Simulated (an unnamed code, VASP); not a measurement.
AlGaN2 in VASP and in the unnamed code

```
Al Ga N
1.0
     3.15616    0.00000    0.00000
     0.00000    3.15616    0.00000
     0.00000    0.00000    4.44156
Al Ga N
1 1 2
Direct
  0.50000 0.50000 0.50000
  0.00000 0.00000 0.00000
  0.50000 0.00000 0.74007
  0.00000 0.50000 0.25993
```

Alike in both runs: functional LDA; k mesh 8 × 8 × 6; occupations gaussian, width 0.05 eV; no spin polarisation.

The unnamed code relaxed the structure, and its values are those at the end. VASP's run is a single point on that final structure, the one shown.

|  | VASP | unnamed code |
| --- | --- | --- |
| version | VASP 6.6.1 | unnamed code |
| potentials or method | VASP PAW LDA potentials, release 64 (Al, Ga_d, N), cutoff 520 eV | scalar-relativistic, plane waves, PAW |
| valence electrons in the cell | 26 | 26 |

VASP gave:

| Item | Value |
| --- | --- |
| gap on the k mesh at the Fermi level (eV) | 2.78 |
| least direct gap on the mesh (eV) | 2.78 |
| pressure (GPa) | -6.7 |
| rms of the force components (eV/Å) | 0.010 |

Problem. What did the unnamed code give for the same quantities?

Solution. gap on the k mesh at the Fermi level (eV): 2.77; least direct gap on the mesh (eV): 2.77; pressure (GPa): -7.5; rms of the force components (eV/Å): 0.003.

LDA's correlation is that of Perdew and Zunger in VASP and of Perdew and Wang (1992) in the unnamed code. The unnamed code's warnings: stress scf threshold loose.

Time and hardware:

|  | VASP | unnamed code |
| --- | --- | --- |
| wall time | not given | 8.6 s |
| run on | 1 core | 1 thread |
| processor | Intel Xeon 6975P-C | AMD EPYC 7R43 (Zen 3) |
| launch command | `mpirun -np 1 vasp_std > vasp.out` | `dft run input.yaml --threads 1 --pin off --max-ram 2048MiB --backend cpu --events-out ev --progress --plain --runs-dir out` |

Each run was timed once on a shared host, so it is rough. The unnamed code's time covers its whole relaxation, of 2 steps. The unnamed code was a development build. These times show the scale of the cost.
